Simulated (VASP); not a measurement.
# ZrSi2O6 (C2) in VASP: relaxation of cell and atoms with PBE

Aim: the relaxation of cell and atoms of ZrSi2O6 with PBE.

All numbers are computed with VASP 6.6.1; they aren't measurements. Logs are shortened: lines on timing, memory, paths and dates and some standing lists are left out, and cuts for length are marked.

## (1) The cell of the first run

The structure is monoclinic, space group C2 (No. 5). The conventional cell has a = 9.973 Å, b = 5.011 Å, c = 5.900 Å, α = 90.00°, β = 91.77°, γ = 90.00°. Within 2.6 Å of Zr (site symmetry 2) lie 4 O at 1.96 to 1.97 Å. Si (site symmetry 1) has 4 O at 1.63 to 1.64 Å within 2.2 Å. Within 2.2 Å of O (site symmetry 1) lie 1 Si at 1.63 Å and 1 Zr at 1.97 Å. Within 2.2 Å of O (site symmetry 1) lie 2 Si at 1.64 Å. Within 2.2 Å of O (site symmetry 1) lie 1 Si at 1.63 Å and 1 Zr at 1.96 Å.

## (2) Relaxation of cell and atoms, PBE

File INCAR:

```
PREC     = Accurate       # precision mode
ENCUT    = 600            # plane-wave cutoff, eV
EDIFF    = 1E-7           # SCF threshold, eV
ISMEAR   = 0              # smearing method
SIGMA    = 0.02           # smearing width, eV
LREAL    = False          # projectors in reciprocal space
LASPH    = True           # aspherical terms in the spheres
NELM     = 120            # most SCF steps
ALGO     = Normal         # electronic algorithm
ISIF     = 3              # what is computed and relaxed
LWAVE    = False          # write WAVECAR
LCHARG   = False          # write CHGCAR
GGA      = PE             # functional
IBRION   = 2              # ionic algorithm
NSW      = 100            # ionic steps
EDIFFG   = -0.01          # ionic threshold
GGA_COMPAT= False        
NELMIN   = 4
```

File KPOINTS:

```
Automatic mesh
0
Gamma
  6 6 4
```

File POSCAR:

```
ZrSi2O6
1.0
    4.9866859371     -2.5056330020      0.0000000000
    4.9866859371      2.5056330020      0.0000000000
   -0.1821574516      0.0000000000      5.8969601382
Zr Si O
1 2 6
Direct
    0.5421414677      0.4578585323      0.5000000000
    0.9861658707      0.5192861995      0.1546361159
    0.4807138005      0.0138341293      0.8453638841
    0.8749544464      0.3712438123      0.3160815867
    0.1539641699      0.3061297761      0.9309710625
    0.6287561877      0.1250455536      0.6839184133
    0.2081966234      0.5685111593      0.2969765931
    0.6938702239      0.8460358301      0.0690289375
    0.4314888407      0.7918033766      0.7030234069
```

Potentials or basis: VASP PAW PBE potentials, release 64 (Zr_sv, Si, O).

Started as:

```
$ cat potpaw_PBE.64/Zr_sv/POTCAR potpaw_PBE.64/Si/POTCAR potpaw_PBE.64/O/POTCAR > POTCAR
$ mpirun -np 1 vasp_std > vasp.out
```

OUTCAR:

```text
PREC = Accurate
   ENCUT = 600
   EDIFF = 1E-7
   ISMEAR = 0
   LREAL = False
   LASPH = True
   NELM = 120
   ISIF = 3
   GGA = PE
   IBRION = 2
   NSW = 100
   EDIFFG = -0.01
   NELMIN = 4

 ion  position               nearest neighbor table
   1  0.542  0.458  0.500-   7 1.96   9 1.96   4 1.97   6 1.97   2 3.43   3 3.43   3 3.51   2 3.51

   2  0.986  0.519  0.155-   7 1.63   4 1.63   5 1.64   8 1.64   3 3.10   3 3.10   1 3.43   1 3.51

   3  0.481  0.014  0.845-   9 1.63   6 1.63   8 1.64   5 1.64   2 3.10   2 3.10   1 3.43   1 3.51

   4  0.875  0.371  0.316-   2 1.63   1 1.97
   5  0.154  0.306  0.931-   2 1.64   3 1.64
   6  0.629  0.125  0.684-   3 1.63   1 1.97
   7  0.208  0.569  0.297-   2 1.63   1 1.96
   8  0.694  0.846  0.069-   3 1.64   2 1.64
   9  0.431  0.792  0.703-   3 1.63   1 1.96

  LATTYP: Found a base centered monoclinic cell.
 ALAT       =     9.9733718742
 B/A-ratio  =     0.5024645694
 C/A-ratio  =     0.5915524829
 COS(beta)  =    -0.0308753328

  Lattice vectors:

 A1 = (   4.9866859371,  -2.5056330020,   0.0000000000)
 A2 = (   4.9866859371,   2.5056330020,   0.0000000000)
 A3 = (  -0.1821574516,   0.0000000000,   5.8969601382)

Analysis of symmetry for initial positions (statically):
=====================================================================
 Subroutine PRICEL returns:
 Original cell was already a primitive cell.

 Routine SETGRP: Setting up the symmetry group for a
 base centered monoclinic supercell.

 Subroutine GETGRP returns: Found  2 space group operations
 (whereof  2 operations were pure point group operations)
 out of a pool of  4 trial point group operations.

The static configuration has the point symmetry C_2 .

Analysis of symmetry for dynamics (positions and initial velocities):
=====================================================================
 Subroutine PRICEL returns:
 Original cell was already a primitive cell.

 Routine SETGRP: Setting up the symmetry group for a
 base centered monoclinic supercell.

 Subroutine GETGRP returns: Found  2 space group operations
 (whereof  2 operations were pure point group operations)
 out of a pool of  4 trial point group operations.

The dynamic configuration has the point symmetry C_2 .

 Subroutine INISYM returns: Found  2 space group operations
 (whereof  2 operations are pure point group operations),
 and found     1 'primitive' translations

----------------------------------------------------------------------------------------

                                     Primitive cell

  volume of cell :     147.3627

  direct lattice vectors                    reciprocal lattice vectors
     4.986685937 -2.505633002  0.000000000     0.100266992 -0.199550373  0.003097253
     4.986685937  2.505633002  0.000000000     0.100266992  0.199550373  0.003097253
    -0.182157452  0.000000000  5.896960138     0.000000000  0.000000000  0.169578898

  length of vectors
     5.580791465  5.580791465  5.899772895     0.223345951  0.223345951  0.169578898

  position of ions in fractional coordinates (direct lattice)
     0.542141468  0.457858532  0.500000000
     0.986165871  0.519286200  0.154636116
     0.480713800  0.013834129  0.845363884
     0.874954446  0.371243812  0.316081587
     0.153964170  0.306129776  0.930971062
     0.628756188  0.125045554  0.683918413
     0.208196623  0.568511159  0.296976593
     0.693870224  0.846035830  0.069028938
     0.431488841  0.791803377  0.703023407

  ion indices of the primitive-cell ions
   primitive index   ion index
                 1           1
                 2           2
                 3           3
                 4           4
                 5           5
                 6           6
                 7           7
                 8           8
                 9           9

----------------------------------------------------------------------------------------

 KPOINTS: Automatic mesh

Automatic generation of k-mesh.
 Grid dimensions read from file:
 generate k-points for:    6    6    4

 Generating k-lattice:

  Cartesian coordinates                     Fractional coordinates (reciprocal lattice)
     0.016711165 -0.033258395  0.000516209     0.166666667 -0.000000000  0.000000000
     0.016711165  0.033258395  0.000516209    -0.000000000  0.166666667  0.000000000
     0.000000000  0.000000000  0.042394724     0.000000000  0.000000000  0.250000000

  Length of vectors
     0.037224325  0.037224325  0.042394724

  Shift w.r.t. Gamma in fractional coordinates (k-lattice)
     0.000000000  0.000000000  0.000000000

 Subroutine IBZKPT returns following result:
 ===========================================

 Found     47 irreducible k-points:

 Following reciprocal coordinates:
            Coordinates               Weight
  0.000000  0.000000  0.000000      1.000000
  0.166667  0.000000  0.000000      4.000000
  0.333333  0.000000  0.000000      4.000000
  0.500000  0.000000  0.000000      2.000000
  0.166667  0.166667  0.000000      2.000000
  0.333333  0.166667  0.000000      4.000000
[... 16 lines left out ...]
 -0.333333  0.166667  0.250000      4.000000
 -0.166667  0.166667  0.250000      4.000000
 [... further k-points ...]
   k-points           NKPTS =     47   k-points in BZ     NKDIM =     47   number of bands    NBANDS=     33
   number of dos      NEDOS =    301   number of ions     NIONS =      9
   total plane-waves  NPLWV = 110592
   dimension x,y,z NGX =    48 NGY =   48 NGZ =   48
   dimension x,y,z NGXF=    96 NGYF=   96 NGZF=   96
   ions per type =               1   2   6
   NGX,Y,Z   is equivalent  to a cutoff of  14.30, 14.30, 13.53 a.u.
   NGXF,Y,Z  is equivalent  to a cutoff of  28.60, 28.60, 27.05 a.u.
 SYSTEM =  unknown system
   PREC   = accura    normal or accurate (medium, high low for compatibility)
   ISTART =      0    job   : 0-new  1-cont  2-samecut
   ICHARG =      2    charge: 1-file 2-atom 10-const
   ISPIN  =      1    spin polarized calculation?
   LNONCOLLINEAR =      F non collinear calculations
   LSORBIT =      F    spin-orbit coupling
   LASPH  =      T    aspherical Exc in radial PAW
   ENCUT  =  600.0 eV  44.10 Ry    6.64 a.u.  11.15 11.15 11.78*2*pi/ulx,y,z
   NELM   =    120;   NELMIN=  4; NELMDL= -5     # of ELM steps
   EDIFF  = 0.1E-06   stopping-criterion for ELM
   LREAL  =      F    real-space projection
   EDIFFG = -.1E-01   stopping-criterion for IOM
   NSW    =    100    number of steps for IOM
   IBRION =      2    ionic relax: 0-MD 1-quasi-New 2-CG
   NFREE  =      1    steps in history (QN), initial steepest desc. (CG)
   ISIF   =      3    stress and relaxation
   ISYM   =      2    0-nonsym 1-usesym 2-fastsym
   POTIM  = 0.5000    time-step for ionic-motion
   TEBEG  =    0.0;   TEEND  =   0.0 temperature during run
   PSTRESS=    0.0 pullay stress
   NELECT =      56.0000    total number of electrons
   NUPDOWN=      -1.0000    fix difference up-down
   EMIN   =  10.00;   EMAX   =-10.00  energy-range for DOS
   EFERMI =   0.00;   METHOD = LEGACY
   ISMEAR =     0;   SIGMA  =   0.02  broadening in eV -4-tet -1-fermi 0-gaus
   EFERMI_NEDOS =   21; number of points for ismear=-14 and -15
   IALGO  =     38    algorithm
   IMIX   =      4    mixing-type and parameters
     AMIX     =   0.40;   BMIX     =  1.00
     AMIX_MAG =   1.60;   BMIX_MAG =  1.00
  volume/ion in A,a.u.               =      16.37       110.49
  Fermi-wavevector in a.u.,A,eV,Ry     =   1.185791  2.240821 19.131168  1.406101
  Thomas-Fermi vector in A             =   2.321978
   LORBIT       =      0    0 simple, 1 ext, 2 COOP (PROOUT), +10 PAW based schemes
   GGA     = PE    functional components
   LHFCALC =     F    Hartree Fock is set to
   AEXX    =    0.0000 exact exchange contribution
   IVDW    =     0    specifies the selected vdW correction
   LEPSILON=     F    determine dielectric tensor
   LRPA    =     F    only Hartree local field effects (RPA)
 conjugate gradient relaxation of ions
 non-spin polarized calculation
 Gauss-broadening in eV      SIGMA  =   0.02
  energy-cutoff  :      600.00
  volume of cell :      147.36
 maximum number of plane-waves:      4938
 NGX is ok and might be reduce to    48
   NGX = 23   NGY = 23   NGZ = 23

--------------------------------------- Ionic step        1  -------------------------------------------

 number of electron      56.0000012 magnetization

 Free energy of the ion-electron system (eV)
  ---------------------------------------------------
  ext. energy  EPLUGINS =         0.00000000
  ---------------------------------------------------
  free energy    TOTEN  =       -75.61626626 eV

  energy without entropy =      -75.61626626  energy(sigma->0) =      -75.61626626

------------------------ aborting loop because EDIFF is reached ----------------------------------------

  FORCE on cell =-STRESS in cart. coord.  units (eV):
  Direction    XX          YY          ZZ          XY          YZ          ZX
  --------------------------------------------------------------------------------------
  -------------------------------------------------------------------------------------
  Total        0.0002961     -0.2126475     -0.0504194      0.0000000      0.0000000     -0.0416887
  in kB        0.0032192     -2.3119750     -0.5481771      0.0000000      0.0000000     -0.4532541
  external PRESSURE =      -0.9523110 kB  Pullay stress =       0.0000000 kB
[... 110 lines left out ...]
  FREE ENERGIE OF THE ION-ELECTRON SYSTEM (eV)
  ---------------------------------------------------
  free  energy   TOTEN  =       -75.6163884062 eV

  energy  without entropy=      -75.6163884062  energy(sigma->0) =      -75.61638841

[... ionic steps 4 to 22 ...]

--------------------------------------- Ionic step       23  -------------------------------------------

 number of electron      56.0000007 magnetization

------------------------ aborting loop because EDIFF is reached ----------------------------------------
[... 81 lines left out ...]
--------------------------------------- Ionic step       25  -------------------------------------------

 number of electron      56.0000006 magnetization

 Free energy of the ion-electron system (eV)
  ---------------------------------------------------
  ext. energy  EPLUGINS =         0.00000000
  ---------------------------------------------------
  free energy    TOTEN  =       -75.61714160 eV

  energy without entropy =      -75.61714160  energy(sigma->0) =      -75.61714160

 E-fermi :   0.3052     XC(G=0):  -8.3590

 val. band max:        0.2154039371   @ k =   0.0000   0.0000   0.5000
 cond. band min:       5.3911397182   @ k =   0.0000   0.0000   0.0000
 fundamental gap:      5.1757357812
 Fermi energy:         0.3051730521

 k-point     1 :       0.0000    0.0000    0.0000
  band No.  band energies     occupation
      1     -46.8147      2.00000
      2     -25.1600      2.00000
      3     -25.1564      2.00000
      4     -25.1401      2.00000
      5     -18.5119      2.00000
      6     -17.0430      2.00000
[... 853 lines left out ...]
     32       6.9045      0.00000
     33       7.1515      0.00000

 [... further k-points ...]

------------------------ aborting loop because EDIFF is reached ----------------------------------------

  FORCE on cell =-STRESS in cart. coord.  units (eV):
  Direction    XX          YY          ZZ          XY          YZ          ZX
  --------------------------------------------------------------------------------------
  -------------------------------------------------------------------------------------
  Total        0.0119338      0.0049099      0.0397670      0.0000000      0.0000000      0.0200333
  in kB        0.1306656      0.0537597      0.4354170      0.0000000      0.0000000      0.2193484
  external PRESSURE =       0.2066141 kB  Pullay stress =       0.0000000 kB
[... 24 lines left out ...]
  FREE ENERGIE OF THE ION-ELECTRON SYSTEM (eV)
  ---------------------------------------------------
  free  energy   TOTEN  =       -75.6171415959 eV

  energy  without entropy=      -75.6171415959  energy(sigma->0) =      -75.61714160

 reached required accuracy - stopping structural energy minimisation
```

Run time: 88 min. Hardware: 1 thread of Oxide Virtual Turin-like, shared host; peak memory 0.48 GiB.

What came out:

* Free energy: -75.6171 eV
* Relaxed volume: 16.26 Å³/atom
* Relaxed cell: a = 5.576 Å, b = 5.576 Å, c = 5.884 Å, α = 91.73°, β = 91.73°, γ = 53.16°
* Space group after relaxing (to 0.1 Å): C2 (No. 5)
* Energy gained by relaxing: 0.1 meV/atom
* Ionic steps: 25
* Pressure after relaxing: 0.0 GPa
* Largest force after relaxing: 0.006 eV/Å
* Band gap on the k mesh: 5.18 eV (least direct gap 5.42 eV)

Forces on the atoms (eV/Å):
```
Zr   0.000 -0.006  0.000
Si   0.001 -0.002  0.000
Si  -0.001 -0.002  0.000
O    0.003  0.003  0.001
O    0.000  0.004 -0.003
O   -0.003  0.003 -0.001
O   -0.003 -0.002 -0.004
O    0.000  0.004  0.003
O    0.003 -0.002  0.004
```

The path:
| step | energy change (eV) | largest force (eV/Å) | pressure (GPa) | volume (Å³) |
| --- | --- | --- | --- | --- |
| 1 | 0.0000 | 0.0521 | -0.10 | 147.36 |
| 2 | 0.0003 | 0.1113 | 0.10 | 147.16 |
| 3 | -0.0001 | 0.0237 | -0.03 | 147.29 |
| 4 | -0.0002 | 0.0225 | 0.05 | 147.20 |
| 5 | -0.0002 | 0.0228 | 0.06 | 147.20 |
| 6 | -0.0002 | 0.0193 | 0.04 | 147.20 |
| 7 | -0.0003 | 0.0285 | -0.01 | 147.20 |
| 8 | -0.0003 | 0.0189 | -0.03 | 147.20 |
| 9 | -0.0004 | 0.0193 | -0.05 | 147.20 |
| 10 | -0.0004 | 0.0192 | -0.04 | 147.15 |
| 11 | -0.0005 | 0.0234 | 0.00 | 147.03 |
| 12 | -0.0005 | 0.0262 | 0.02 | 146.98 |
| 13 | -0.0005 | 0.0184 | 0.01 | 146.95 |
| 14 | -0.0006 | 0.0218 | 0.00 | 146.87 |
| 15 | -0.0006 | 0.0163 | -0.01 | 146.85 |
| 16 | -0.0006 | 0.0174 | -0.02 | 146.84 |
| 17 | -0.0007 | 0.0147 | -0.02 | 146.80 |
| 18 | -0.0007 | 0.0159 | -0.04 | 146.68 |
| 19 | -0.0007 | 0.0501 | -0.08 | 146.44 |
| 20 | -0.0007 | 0.0287 | -0.05 | 146.59 |
| 21 | -0.0008 | 0.0169 | -0.03 | 146.54 |
| 22 | -0.0008 | 0.0248 | 0.00 | 146.46 |
| 23 | -0.0008 | 0.0190 | 0.01 | 146.42 |
| 24 | -0.0008 | 0.0145 | 0.05 | 146.33 |
| 25 | -0.0009 | 0.0062 | 0.02 | 146.33 |

Final structure:
```
Zr Si O
1.0
     4.98691   -2.49495   -0.00677
     4.98691    2.49495   -0.00677
    -0.19020    0.00000    5.88062
Zr Si O
1 2 6
Direct
  0.54524 0.45476 0.50000
  0.98552 0.52082 0.15489
  0.47918 0.01448 0.84511
  0.87868 0.36872 0.31622
  0.15141 0.31034 0.92835
  0.63128 0.12132 0.68378
  0.20885 0.56956 0.29678
  0.68966 0.84859 0.07165
  0.43044 0.79116 0.70322
```

Levels at points of the mesh, in eV from the valence-band top:
| k point | band 26 | band 27 | band 28 | band 29 | band 30 | band 31 |
| --- | --- | --- | --- | --- | --- | --- |
| (0.00, 0.00, 0.00) | -0.57 | -0.26 | -0.24 | 5.18 | 5.69 | 5.76 |
| (0.50, 0.00, 0.00) | -0.74 | -0.37 | -0.09 | 5.58 | 5.91 | 6.57 |
| (0.50, 0.50, 0.00) | -0.59 | -0.47 | -0.07 | 5.49 | 6.10 | 6.14 |
| (0.00, 0.00, 0.50) | -0.64 | -0.05 | 0.00 | 5.62 | 5.68 | 6.69 |
| (0.50, 0.00, 0.50) | -0.56 | -0.44 | -0.16 | 5.64 | 5.91 | 6.49 |
| (0.50, 0.50, 0.50) | -0.76 | -0.47 | -0.33 | 5.51 | 6.07 | 6.18 |
